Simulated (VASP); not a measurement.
A run of VASP 6.6.1 is set up as follows.

Contents of INCAR:

```
SYSTEM = Ga2SeS3
PREC = Accurate
ENCUT = 500
EDIFF = 1E-6
ISMEAR = 0
SIGMA = 0.15
LREAL = .FALSE.
LASPH = .TRUE.
NELM = 120
ALGO = Normal
ISIF = 2
LWAVE = .FALSE.
LCHARG = .FALSE.
GGA = PE
NBANDS = 34
GGA_COMPAT = .FALSE.
```

File KPOINTS:

```
Automatic mesh
0
G
  3 3 2
  0 0 0
```

Contents of POSCAR:

```
Ga2SeS3
1.0
    3.8957764497     -0.0000000023      0.0000000000
   -1.9478882228      3.3738413741      0.0000000000
    0.0000000000      0.0000000000      8.6851338295
Ga Se S
2 1 3
Direct
    0.3333333333      0.6666666667      0.1778803129
    0.6666666667      0.3333333333      0.8221196871
    0.0000000000      0.0000000000      0.0000000000
    0.3333333333      0.6666666667      0.6517242453
    0.6666666667      0.3333333333      0.3482757547
    0.0000000000      0.0000000000      0.5000000000
```

Potentials or basis: VASP PAW PBE potentials, release 64 (Ga_d, Se, S).

Launch:

```console
$ cat potpaw_PBE.64/Ga_d/POTCAR potpaw_PBE.64/Se/POTCAR potpaw_PBE.64/S/POTCAR > POTCAR
$ mpirun -np 1 vasp_std > vasp.out
```

Task: What does it give for the pressure?

Result: 0.3 GPa.

Task: Predict the band gap on the k mesh.

Result: Zero (bands 25 and 26 overlap by 0.45 eV).

Task: Predict the largest force.

Result: 0.064 eV/Å.

Stress tensor (GPa, compression positive):
```
0.37 0.00 0.00
0.00 0.37 0.00
0.00 0.00 0.20
```

Caveat: the k points lie up to 0.62 Å⁻¹ apart.

Cost: the PBE single point behind this (6 atoms in its input) needed 32 s (wall time) on one MPI rank of Intel Xeon 8481C. The host was shared, so the time is rough.
